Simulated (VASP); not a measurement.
Write the native input for VASP 6.6.1 that does the following.

```yaml
Task: single point
Functional: r2SCAN
Potentials_or_basis: VASP PAW PBE potentials, release 64 (Lu)
Cutoff: 520 eV
k_mesh: 8 × 8 × 8
Occupations: methfessel-paxton, width 0.05 eV
Spin: no spin polarisation
Dipole_correction: no
Further_INCAR_settings: ALGO = Normal; EDIFF = 1e-06; NBANDS = 18
```

The system is Lu.

```
CELL_PARAMETERS angstrom
-1.71600 1.71600 1.71600
1.71600 -1.71600 1.71600
1.71600 1.71600 -1.71600
ATOMIC_POSITIONS crystal
Lu 0.00000 0.00000 0.00000
```

This isn't the form of Lu at room conditions, which is hcp.

The input as run:

POSCAR

```
Lu
1.0
   -1.7160025210      1.7160025210      1.7160025210
    1.7160025210     -1.7160025210      1.7160025210
    1.7160025210      1.7160025210     -1.7160025210
Lu
1
Direct
    0.0000000000      0.0000000000      0.0000000000
```

INCAR.step1

```
  PREC = Accurate
  ENCUT = 520
  ISMEAR = 1
  SIGMA = 0.05
  LREAL = F
  LASPH = T
  NELM = 60
  NBANDS = 18
  GGA = PE
  ALGO = Normal
  EDIFF = 1E-4
  LWAVE = T
  LCHARG = F
```

INCAR.step2

```
  PREC = Accurate
  ENCUT = 520
  EDIFF = 1E-6
  ISMEAR = 1
  SIGMA = 0.05
  LREAL = F
  LASPH = T
  NELM = 60
  ALGO = Normal
  ISIF = 2
  LWAVE = F
  LCHARG = F
  METAGGA = R2SCAN
  LMIXTAU = T
  NBANDS = 18
  ISTART = 1
```

KPOINTS

```
Automatic mesh
0
Gamma
  8 8 8
```

Potentials or basis: VASP PAW PBE potentials, release 64 (Lu).

Launch:

```sh
$ cat potpaw_PBE.64/Lu/POTCAR > POTCAR
$ cp INCAR.step1 INCAR
$ mpirun -np 1 vasp_std > vasp.out
$ cp INCAR.step2 INCAR
$ mpirun -np 1 vasp_std > vasp.out
```

It gave:

```
Pressure               : 31.1 GPa
Band gap on the k mesh : zero (an odd number of electrons rules out a gap without spin polarisation)
```

Caveat: the cell stands under pressure; the PAW data sets were made with another functional, which shifts forces and pressure a little; spin-orbit coupling is left out, which moves the levels of the heavy elements.

It took 19 s on 1 thread of Intel Xeon 8481C (shared host), peak memory 0.16 GiB.
